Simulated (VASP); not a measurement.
Wanted: the native input for a VASP 6.6.1 run.

```
Task                   : single point
Functional             : PBE
Potentials or basis    : VASP PAW PBE potentials, release 64 (Te, Mo_sv)
Cutoff                 : 500 eV
k mesh                 : 12 × 12 × 2
Occupations            : tetrahedron
Spin                   : no spin polarisation
Hubbard terms          : Mo d U = 5.0 eV
Dipole correction      : no
Further INCAR settings : ALGO = Normal; EDIFF = 1e-06; NBANDS = 35
```

The structure of Te2Mo lies in POSCAR:

```
Te2Mo
1.0
    3.5526989452      0.0000000000      0.0000000000
   -1.7763494726      3.0767275386      0.0000000000
    0.0000000000      0.0000000000     15.2523662360
Te Mo
4 2
Direct
    0.3333333333      0.6666666667      0.6318102101
    0.6666666667      0.3333333333      0.1318102101
    0.3333333333      0.6666666667      0.8681897899
    0.6666666667      0.3333333333      0.3681897899
    0.3333333333      0.6666666667      0.2500000000
    0.6666666667      0.3333333333      0.7500000000
```

One way to write it, as run:

INCAR

```
SYSTEM = Te2Mo
PREC     = Accurate       ! precision mode
ENCUT    = 500            ! plane-wave cutoff, eV
EDIFF    = 1E-6           ! SCF threshold, eV
ISMEAR   = -5             ! smearing method
SIGMA    = 0.05           ! smearing width, eV
LREAL    = .FALSE.        ! projectors in reciprocal space
LASPH    = .TRUE.         ! aspherical terms in the spheres
NELM     = 200            ! most SCF steps
ALGO     = Normal         ! electronic algorithm
ISIF     = 2              ! what is computed and relaxed
LWAVE    = .FALSE.        ! write WAVECAR
LCHARG   = .FALSE.        ! write CHGCAR
LMAXMIX  = 4              ! l up to which the mixer works
LDAU     = .TRUE.         ! DFT+U
LDAUTYPE = 2            
LDAUL    = -1 2           ! shell
LDAUU    = 0 5            ! U, eV
LDAUJ    = 0 0          
LDAUPRINT= 1            
GGA      = PE             ! functional
NBANDS   = 35             ! bands
GGA_COMPAT= .FALSE.
```

KPOINTS

```
Automatic mesh
0
G
  12 12 2
  0 0 0
```

Potentials or basis: VASP PAW PBE potentials, release 64 (Te, Mo_sv).

Run with:

```console
$ cat potpaw_PBE.64/Te/POTCAR potpaw_PBE.64/Mo_sv/POTCAR > POTCAR
$ mpirun -np 1 vasp_std > vasp.out
```

It gave:

```
Pressure               : 2.0 GPa
Largest force          : 0.366 eV/Å
Band gap on the k mesh : 1.01 eV (least direct gap 1.03 eV)
```

Caveat: spin-orbit coupling is left out, which moves the levels of the heavy elements; this functional lacks dispersion, which binds layers or chains, so the pressure and a relaxed spacing across them are unreliable; the U is typed as a test and isn't derived for this compound.

It took 4.1 min on 1 thread of Oxide Virtual Turin-like Processor, with other jobs on the host, peak memory 0.35 GiB.
